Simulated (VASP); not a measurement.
Runs of VASP 6.6.1 on CoSi2. The structure is that of space group Fm-3m (No. 225), or close to it. The cells are those of the table. 

```csv
cell,gap on the mesh (eV),pressure (GPa)
"a = 3.680 Å, angles 60.0°, 3 atoms",none,(a)
"a = 3.794 Å, angles 60.0°, 3 atoms",none,-5.4
"a = 3.600 Å, angles 60.0°, 3 atoms",none,33.2
"a = 3.756 Å, angles 60.0°, 3 atoms",none,0.0
"a = 3.719 Å, angles 60.0°, 3 atoms",none,6.5
"a = 3.640 Å, angles 60.0°, 3 atoms",none,(b)
"a = 3.878 Å, angles 60.0°, 3 atoms",none,-14.9
"a = 3.787 Å, angles 60.0°, 3 atoms",none,-4.5
"a = 3.830 Å, angles 60.0°, 3 atoms",none,-9.9
```

Alike in all rows: task single point; level PBEsol; potentials or basis VASP PAW PBE potentials, release 64 (Co, Si); no spin polarisation; k mesh 14 × 14 × 14; cutoff (eV) 520; smearing gaussian 0.1 eV.

Q: Fill in the values left out.

A: (a) 14.0; (b) 22.8.

Caveats: the PAW data sets were made with another functional, which shifts forces and pressure a little; the run has no spin polarisation; the cell stands under pressure (at least some runs); the cell stands under tension (at least some runs).

A gap of «none» marks levels without a gap at the run's occupations.

Run times: 9 timed runs behind this (PBEsol single point; inputs of 3 atoms) needed 38 to 84 s of wall time each (median 42 s), on one MPI rank of AMD EPYC 9R14 (Zen 4) or Intel Xeon 8259CL. Launch command: `mpirun -np 1 vasp_std > vasp.out`. The hosts were shared with other jobs, which can slow a run.
